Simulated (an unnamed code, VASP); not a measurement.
One calculation of Si2W, two programs

File INCAR:

```
PREC = Accurate ; ENCUT = 520
EDIFF = 1E-6 ; ISMEAR = 0
SIGMA = 0.03 ; LREAL = False
LASPH = True ; NELM = 80
ALGO = Normal ; ISIF = 2
LWAVE = False ; LCHARG = True
GGA = CA ; LELF = True
LVHAR = True ; NBANDS = 43
```

KPOINTS

```
regular mesh
0
Gamma
  9 9 6
```

File POSCAR:

```
Si2W
1.0
    4.4362922824      0.0000000000      0.0000000000
   -2.2181461412      3.8419418152      0.0000000000
    0.0000000000      0.0000000000      6.9126306345
Si W
6 3
Direct
    0.8255546399      0.6511092798      0.5000000000
    0.1744453601      0.8255546399      0.8333333333
    0.6511092798      0.8255546399      0.1666666667
    0.1744453601      0.3488907202      0.5000000000
    0.8255546399      0.1744453601      0.8333333333
    0.3488907202      0.1744453601      0.1666666667
    0.0000000000      0.5000000000      0.1666666667
    0.5000000000      0.5000000000      0.8333333333
    0.5000000000      0.0000000000      0.5000000000
```

Input for the unnamed code:

```yaml
crystal:
  lattice:
    - [4.4362922824, 0.0, 0.0]
    - [-2.2181461412, 3.8419418152, 0.0]
    - [0.0, 0.0, 6.9126306345]
  atoms:
    - { symbol: Si, position: [0.8255546399, 0.6511092798, 0.5] }
    - { symbol: Si, position: [0.1744453601, 0.8255546399, 0.8333333333] }
    - { symbol: Si, position: [0.6511092798, 0.8255546399, 0.1666666667] }
    - { symbol: Si, position: [0.1744453601, 0.3488907202, 0.5] }
    - { symbol: Si, position: [0.8255546399, 0.1744453601, 0.8333333333] }
    - { symbol: Si, position: [0.3488907202, 0.1744453601, 0.1666666667] }
    - { symbol: W, position: [0.0, 0.5, 0.1666666667] }
    - { symbol: W, position: [0.5, 0.5, 0.8333333333] }
    - { symbol: W, position: [0.5, 0.0, 0.5] }
basis:
  ecutwfc: 420
kpoints:
  mp_grid: { grid: [9, 9, 6] }
hamiltonian:
  xc: lda
  pseudopotentials: { kind: paw, paw: { folder: soft_1 } }
scf:
  occupations: { method: gaussian, width: 0.03 }
output:
  forces: true
  stress: true
  eigenvalues: true
```

Alike in both runs: task single point; functional LDA; k mesh 9 × 9 × 6; occupations gaussian, width 0.03 eV; no spin polarisation.

|  | VASP | unnamed code |
| --- | --- | --- |
| version | VASP 6.6.1 | unnamed code |
| potentials or method | VASP PAW LDA potentials, release 64 (Si, W_sv) | scalar-relativistic, plane waves, PAW |
| plane-wave cutoff (eV) | 520 | 420 |
| valence electrons in the cell | 66 | 66 |

The unnamed code gave:

| Quantity | Value |
| --- | --- |
| gap on the k mesh at the Fermi level (eV) | 0.51 |
| least direct gap on the mesh (eV) | 0.79 |
| pressure (GPa) | 2.4 |
| traceless stress, the component that is largest in VASP (GPa) | -13.58 |
| rms of the force components (eV/Å) | 0.698 |

Q: What did VASP give for the same quantities?

A: gap on the k mesh at the Fermi level (eV): 0.52; least direct gap on the mesh (eV): 0.79; pressure (GPa): 3.2; traceless stress, the component that is largest in VASP (GPa): -13.72; rms of the force components (eV/Å): 0.701.

The unnamed code warns that its potentials were made for another functional, while VASP's fit it. LDA's correlation is that of Perdew and Zunger in VASP and of Perdew and Wang (1992) in the unnamed code. Atom by atom the forces differ by 0.004 eV/Å (rms over components).

Neither program's run includes spin-orbit coupling.

How long it took:

|  | unnamed code | VASP |
| --- | --- | --- |
| wall time | 13 s | not given |
| run on | 4 threads | 1 core |
| processor | Arm Neoverse N1 | Intel Xeon Platinum 8488C (Sapphire Rapids) |
| launch command | `dft run input.yaml --threads 4 --pin off --max-ram 8192MiB --backend cpu --events-out ev --progress --plain --runs-dir out` | `mpirun -np 1 vasp_std > vasp.out` |

Each time is that of a single run on a host shared with other jobs, which can slow it. A time includes anything else that the run computed. The unnamed code was a development build. These times show the scale of the cost.
